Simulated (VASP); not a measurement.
# Ca2PtS3 (P-6m2) in VASP: single point with r2SCAN+rVV10

Aim: the single point of Ca2PtS3 with r2SCAN+rVV10.

Everything below comes from runs of VASP 6.6.1. Logs are shortened: lines on timing, memory, paths and dates and some standing lists are left out, and cuts for length are marked.

## Step 1: The cell of the first run

Symmetry: P-6m2, No. 187, hexagonal system. The conventional cell has a = 4.253 Å, b = 4.253 Å, c = 7.438 Å, α = 90.00°, β = 90.00°, γ = 120.00°. Ca (site symmetry 3m) has 9 S at 3.02 to 3.14 Å and 3 Pt at 3.14 Å and 2 Ca at 3.52 to 3.92 Å within 4.0 Å. Pt (site symmetry -6m2) has 3 S at 2.46 Å and 6 Ca at 3.14 Å within 3.2 Å. S (site symmetry -6m2) has 3 S at 2.46 Å and 6 Ca at 3.02 Å within 3.2 Å. Within 3.2 Å of S (site symmetry -6m2) lie 3 Pt at 2.46 Å and 6 Ca at 3.14 Å. S (site symmetry -6m2) has 3 S at 2.46 Å and 6 Ca at 3.02 Å within 3.2 Å.

## Step 2: Single point, r2SCAN+rVV10

File POSCAR:

```
Ca2PtS3
1.0
    4.2525701962      0.0000000000      0.0000000000
   -2.1262850981      3.6828338213      0.0000000000
    0.0000000000      0.0000000000      7.4378471398
Ca Pt S
2 1 3
Direct
    0.6666666667      0.3333333333      0.2634982133
    0.6666666667      0.3333333333      0.7365017867
    0.0000000000      0.0000000000      0.0000000000
    0.0000000000      0.0000000000      0.5000000000
    0.3333333333      0.6666666667      0.0000000000
    0.3333333333      0.6666666667      0.5000000000
```

File INCAR.step1:

```
SYSTEM = Ca2PtS3
PREC = Accurate
ENCUT = 520
ISMEAR = -1
SIGMA = 0.03
LREAL = .FALSE.
LASPH = .TRUE.
NELM = 80
NBANDS = 33
GGA = PE
ALGO = Normal
EDIFF = 1E-4
LWAVE = .TRUE.
LCHARG = .FALSE.
```

File INCAR.step2:

```
SYSTEM = Ca2PtS3
PREC = Accurate
ENCUT = 520
EDIFF = 1E-7
ISMEAR = -1
SIGMA = 0.03
LREAL = .FALSE.
LASPH = .TRUE.
NELM = 80
ALGO = Normal
ISIF = 2
LWAVE = .FALSE.
LCHARG = .FALSE.
METAGGA = R2SCAN
LMIXTAU = .TRUE.
LUSE_VDW = .TRUE.
IVDW_NL = 2
BPARAM = 11.95
CPARAM = 0.0093
NBANDS = 33
ISTART = 1
```

File KPOINTS:

```
regular mesh
0
G
  12 12 4
  0 0 0
```

Potentials or basis: VASP PAW PBE potentials, release 64 (Ca_sv, Pt, S).

Run with:

```
cat potpaw_PBE.64/Ca_sv/POTCAR potpaw_PBE.64/Pt/POTCAR potpaw_PBE.64/S/POTCAR > POTCAR
cp INCAR.step1 INCAR
mpirun -np 1 vasp_std > vasp.out
cp INCAR.step2 INCAR
mpirun -np 1 vasp_std > vasp.out
```

OUTCAR:

```text
SYSTEM = Ca2PtS3
   PREC = Accurate
   ENCUT = 520
   EDIFF = 1E-7
   ISMEAR = -1
   LREAL = .FALSE.
   LASPH = .TRUE.
   NELM = 80
   ISIF = 2
   METAGGA = R2SCAN
   IVDW_NL = 2
   BPARAM = 11.95
   ISTART = 1

 ion  position               nearest neighbor table
   1  0.667  0.333  0.263-   3 3.14   3 3.14   3 3.14
   2  0.667  0.333  0.737-   3 3.14   3 3.14   3 3.14
   3  0.000  0.000  0.000-   5 2.46   5 2.46   5 2.46   1 3.14   2 3.14   2 3.14   1 3.14   2 3.14
                             1 3.14
   4  0.000  0.000  0.500-   6 2.46   6 2.46   6 2.46
   5  0.333  0.667  0.000-   3 2.46   3 2.46   3 2.46
   6  0.333  0.667  0.500-   4 2.46   4 2.46   4 2.46

  LATTYP: Found a hexagonal cell.
 ALAT       =     4.2525701962
 C/A-ratio  =     1.7490239541

  Lattice vectors:

 A1 = (   4.2525701962,   0.0000000000,   0.0000000000)
 A2 = (  -2.1262850981,   3.6828338213,   0.0000000000)
 A3 = (   0.0000000000,   0.0000000000,   7.4378471398)

Analysis of symmetry for initial positions (statically):
=====================================================================
 Subroutine PRICEL returns:
 Original cell was already a primitive cell.

 Routine SETGRP: Setting up the symmetry group for a
 hexagonal supercell.

 Subroutine GETGRP returns: Found 12 space group operations
 (whereof 12 operations were pure point group operations)
 out of a pool of 24 trial point group operations.

The static configuration has the point symmetry D_3h.

Analysis of symmetry for dynamics (positions and initial velocities):
=====================================================================
 Subroutine PRICEL returns:
 Original cell was already a primitive cell.

 Routine SETGRP: Setting up the symmetry group for a
 hexagonal supercell.

 Subroutine GETGRP returns: Found 12 space group operations
 (whereof 12 operations were pure point group operations)
 out of a pool of 24 trial point group operations.

The dynamic configuration has the point symmetry D_3h.

 Subroutine INISYM returns: Found 12 space group operations
 (whereof 12 operations are pure point group operations),
 and found     1 'primitive' translations

----------------------------------------------------------------------------------------

                                     Primitive cell

  volume of cell :     116.4879

  direct lattice vectors                    reciprocal lattice vectors
     4.252570196  0.000000000  0.000000000     0.235151909  0.135765018  0.000000000
    -2.126285098  3.682833821  0.000000000     0.000000000  0.271530036  0.000000000
     0.000000000  0.000000000  7.437847140     0.000000000  0.000000000  0.134447506

  length of vectors
     4.252570196  4.252570196  7.437847140     0.271530036  0.271530036  0.134447506

  position of ions in fractional coordinates (direct lattice)
     0.666666667  0.333333333  0.263498213
     0.666666667  0.333333333  0.736501787
     0.000000000  0.000000000  0.000000000
     0.000000000  0.000000000  0.500000000
     0.333333333  0.666666667  0.000000000
     0.333333333  0.666666667  0.500000000

  ion indices of the primitive-cell ions
   primitive index   ion index
                 1           1
                 2           2
                 3           3
                 4           4
                 5           5
                 6           6

----------------------------------------------------------------------------------------

 KPOINTS: regular mesh

Automatic generation of k-mesh.
 Grid dimensions read from file:
 generate k-points for:   12   12    4

 Generating k-lattice:

  Cartesian coordinates                     Fractional coordinates (reciprocal lattice)
     0.019595992  0.011313751  0.000000000     0.083333333 -0.000000000  0.000000000
     0.000000000  0.022627503  0.000000000     0.000000000  0.083333333  0.000000000
     0.000000000  0.000000000  0.033611877     0.000000000  0.000000000  0.250000000

  Length of vectors
     0.022627503  0.022627503  0.033611877

  Shift w.r.t. Gamma in fractional coordinates (k-lattice)
     0.000000000  0.000000000  0.000000000

 Subroutine IBZKPT returns following result:
 ===========================================

 Found     57 irreducible k-points:

 Following reciprocal coordinates:
            Coordinates               Weight
  0.000000  0.000000  0.000000      1.000000
  0.083333 -0.000000  0.000000      6.000000
  0.166667 -0.000000  0.000000      6.000000
  0.250000 -0.000000  0.000000      6.000000
  0.333333 -0.000000  0.000000      6.000000
  0.416667 -0.000000  0.000000      6.000000
[... 16 lines left out ...]
  0.250000 -0.000000  0.250000     12.000000
  0.333333 -0.000000  0.250000     12.000000
 [... further k-points ...]
   k-points           NKPTS =     57   k-points in BZ     NKDIM =     57   number of bands    NBANDS=     33
   number of dos      NEDOS =    301   number of ions     NIONS =      6
   total plane-waves  NPLWV =  57344
   dimension x,y,z NGX =    32 NGY =   32 NGZ =   56
   dimension x,y,z NGXF=    64 NGYF=   64 NGZF=  112
   ions per type =               2   1   3
   NGX,Y,Z   is equivalent  to a cutoff of  12.51, 12.51, 12.52 a.u.
   NGXF,Y,Z  is equivalent  to a cutoff of  25.02, 25.02, 25.03 a.u.
 SYSTEM =  Ca2PtS3
   PREC   = accura    normal or accurate (medium, high low for compatibility)
   ISTART =      1    job   : 0-new  1-cont  2-samecut
   ICHARG =      0    charge: 1-file 2-atom 10-const
   ISPIN  =      1    spin polarized calculation?
   LNONCOLLINEAR =      F non collinear calculations
   LSORBIT =      F    spin-orbit coupling
   LASPH  =      T    aspherical Exc in radial PAW
   ENCUT  =  520.0 eV  38.22 Ry    6.18 a.u.   7.91  7.91 13.83*2*pi/ulx,y,z
   NELM   =     80;   NELMIN=  2; NELMDL=  0     # of ELM steps
   EDIFF  = 0.1E-06   stopping-criterion for ELM
   LREAL  =      F    real-space projection
   EDIFFG = 0.1E-05   stopping-criterion for IOM
   NSW    =      0    number of steps for IOM
   IBRION =     -1    ionic relax: 0-MD 1-quasi-New 2-CG
   NFREE  =      0    steps in history (QN), initial steepest desc. (CG)
   ISIF   =      2    stress and relaxation
   ISYM   =      2    0-nonsym 1-usesym 2-fastsym
   POTIM  = 0.5000    time-step for ionic-motion
   TEBEG  =    0.0;   TEEND  =   0.0 temperature during run
   PSTRESS=    0.0 pullay stress
   NELECT =      48.0000    total number of electrons
   NUPDOWN=      -1.0000    fix difference up-down
   EMIN   =  10.00;   EMAX   =-10.00  energy-range for DOS
   EFERMI =   0.00;   METHOD = LEGACY
   ISMEAR =    -1;   SIGMA  =   0.03  broadening in eV -4-tet -1-fermi 0-gaus
   EFERMI_NEDOS =   21; number of points for ismear=-14 and -15
   IALGO  =     38    algorithm
   IMIX   =      4    mixing-type and parameters
     AMIX     =   0.40;   BMIX     =  1.00
     AMIX_MAG =   1.60;   BMIX_MAG =  1.00
  volume/ion in A,a.u.               =      19.41       131.02
  Fermi-wavevector in a.u.,A,eV,Ry     =   1.218227  2.302116 20.192100  1.484077
  Thomas-Fermi vector in A             =   2.353521
   LORBIT       =      0    0 simple, 1 ext, 2 COOP (PROOUT), +10 PAW based schemes
   METAGGA = R2SCAN    functional components
   LHFCALC =     F    Hartree Fock is set to
   AEXX    =    0.0000 exact exchange contribution
   IVDW_NL    =     2    kernel type
   BPARAM     =11.9500
   IVDW    =     0    specifies the selected vdW correction
   LEPSILON=     F    determine dielectric tensor
   LRPA    =     F    only Hartree local field effects (RPA)
 non-spin polarized calculation
  energy-cutoff  :      520.00
  volume of cell :      116.49
 maximum number of plane-waves:      3186
 NGX is ok and might be reduce to    32

 number of electron      48.0000002 magnetization

 Free energy of the ion-electron system (eV)
  ---------------------------------------------------
  ext. energy  EPLUGINS =         0.00000000
  ---------------------------------------------------
  free energy    TOTEN  =       -95.10519345 eV

  energy without entropy =      -95.09914618  energy(sigma->0) =      -95.10216982

 E-fermi :   6.1691     XC(G=0): -11.0478

 val. band max:        6.1682257069   @ k =   0.0833   0.0833   0.2500
 cond. band min:       6.1698880153   @ k =   0.1667  -0.0000   0.0000
 fundamental gap:      0.0016623085
 Fermi energy:         6.1691106115

 k-point     1 :       0.0000    0.0000    0.0000
  band No.  band energies     occupation
      1     -36.4235      2.00000
      2     -36.4110      2.00000
      3     -16.7392      2.00000
      4     -16.5532      2.00000
      5     -16.5532      2.00000
      6     -16.5353      2.00000
[... 25 lines left out ...]
     32      10.9058      0.00000
     33      10.9062      0.00000

 k-point     2 :       0.0833   -0.0000    0.0000
  band No.  band energies     occupation
      1     -36.4233      2.00000
      2     -36.4108      2.00000
      3     -16.7361      2.00000
      4     -16.5592      2.00000
      5     -16.5542      2.00000
      6     -16.5366      2.00000
[... 25 lines left out ...]
     32      10.8097      0.00000
     33      10.9173      0.00000

 k-point     3 :       0.1667   -0.0000    0.0000
  band No.  band energies     occupation
      1     -36.4226      2.00000
      2     -36.4103      2.00000
      3     -16.7278      2.00000
      4     -16.5754      2.00000
      5     -16.5569      2.00000
      6     -16.5465      2.00000
[... 25 lines left out ...]
     32      10.6733      0.00000
     33      10.9475      0.00000

 k-point     4 :       0.2500   -0.0000    0.0000
  band No.  band energies     occupation
      1     -36.4217      2.00000
      2     -36.4095      2.00000
      3     -16.7165      2.00000
      4     -16.5972      2.00000
      5     -16.5607      2.00000
      6     -16.5603      2.00000
[... 25 lines left out ...]
     32      10.9281      0.00000
     33      10.9858      0.00000

 k-point     5 :       0.3333   -0.0000    0.0000
  band No.  band energies     occupation
      1     -36.4207      2.00000
      2     -36.4088      2.00000
      3     -16.7050      2.00000
      4     -16.6187      2.00000
      5     -16.5740      2.00000
      6     -16.5644      2.00000
[... 604 lines left out ...]
 k-point    22 :       0.1667   -0.0000    0.2500
  band No.  band energies     occupation
      1     -36.4215      2.00000
      2     -36.4114      2.00000
      3     -16.7070      2.00000
      4     -16.5734      2.00000
      5     -16.5550      2.00000
      6     -16.5546      2.00000
[... 25 lines left out ...]
     32      10.6501      0.00000
     33      11.1124      0.00000

 k-point    23 :       0.2500   -0.0000    0.2500
  band No.  band energies     occupation
      1     -36.4206      2.00000
      2     -36.4106      2.00000
      3     -16.6971      2.00000
      4     -16.5935      2.00000
      5     -16.5639      2.00000
      6     -16.5588      2.00000
[... 25 lines left out ...]
     32      10.8988      0.00000
     33      11.2919      0.00000

 k-point    24 :       0.3333   -0.0000    0.2500
  band No.  band energies     occupation
      1     -36.4197      2.00000
      2     -36.4099      2.00000
      3     -16.6868      2.00000
      4     -16.6137      2.00000
      5     -16.5786      2.00000
      6     -16.5626      2.00000
[... 25 lines left out ...]
     32      11.1419      0.00000
     33      11.3202      0.00000

 [... further k-points ...]
[... 5 lines left out ...]
  --------------------------------------------------------------------------------------
  -------------------------------------------------------------------------------------
  Total       -0.1657653     -0.1657653      0.2348146      0.0000000      0.0000000      0.0000000
  in kB       -2.2799399     -2.2799399      3.2296452      0.0000000      0.0000000      0.0000000
  external PRESSURE =      -0.4434115 kB  Pullay stress =       0.0000000 kB

 VOLUME and BASIS-vectors are now :
 -----------------------------------------------------------------------------
  energy-cutoff  :      520.00
  volume of cell :      116.49
      direct lattice vectors                 reciprocal lattice vectors
     4.252570196  0.000000000  0.000000000     0.235151909  0.135765018  0.000000000
    -2.126285098  3.682833821  0.000000000     0.000000000  0.271530036  0.000000000
     0.000000000  0.000000000  7.437847140     0.000000000  0.000000000  0.134447506

 POSITION                                       TOTAL-FORCE (eV/Angst)
 -----------------------------------------------------------------------------------
      2.12629      1.22761      1.95986         0.000000      0.000000      0.029486
      2.12629      1.22761      5.47799         0.000000      0.000000     -0.029486
      0.00000      0.00000      0.00000         0.000000      0.000000     -0.000000
      0.00000      0.00000      3.71892         0.000000     -0.000000     -0.000000
     -0.00000      2.45522      0.00000         0.000000      0.000000     -0.000000
     -0.00000      2.45522      3.71892        -0.000000      0.000000     -0.000000
 -----------------------------------------------------------------------------------
    total drift:                                0.000002     -0.000001      0.000000

  FREE ENERGIE OF THE ION-ELECTRON SYSTEM (eV)
  ---------------------------------------------------
  free  energy   TOTEN  =       -95.1051934502 eV

  energy  without entropy=      -95.0991461801  energy(sigma->0) =      -95.10216982
```

Run time: 12 min. Hardware: 1 thread of AMD EPYC 9R14 (Zen 4), shared host; peak memory 0.56 GiB.

What came out:

- Free energy: -95.1052 eV
- Pressure: 0.0 GPa
- Largest force: 0.029 eV/Å
- Band gap on the k mesh: zero (bands 24 and 25 overlap by 1.29 eV)

Forces in eV/Å, atoms in the order of the input:
```
Ca   0.000  0.000  0.029
Ca   0.000  0.000 -0.029
Pt   0.000  0.000  0.000
S    0.000  0.000  0.000
S    0.000  0.000  0.000
S    0.000  0.000  0.000
```

Caveat: the PAW data sets were made with another functional, which shifts forces and pressure a little; spin-orbit coupling is left out, which moves the levels of the heavy elements.
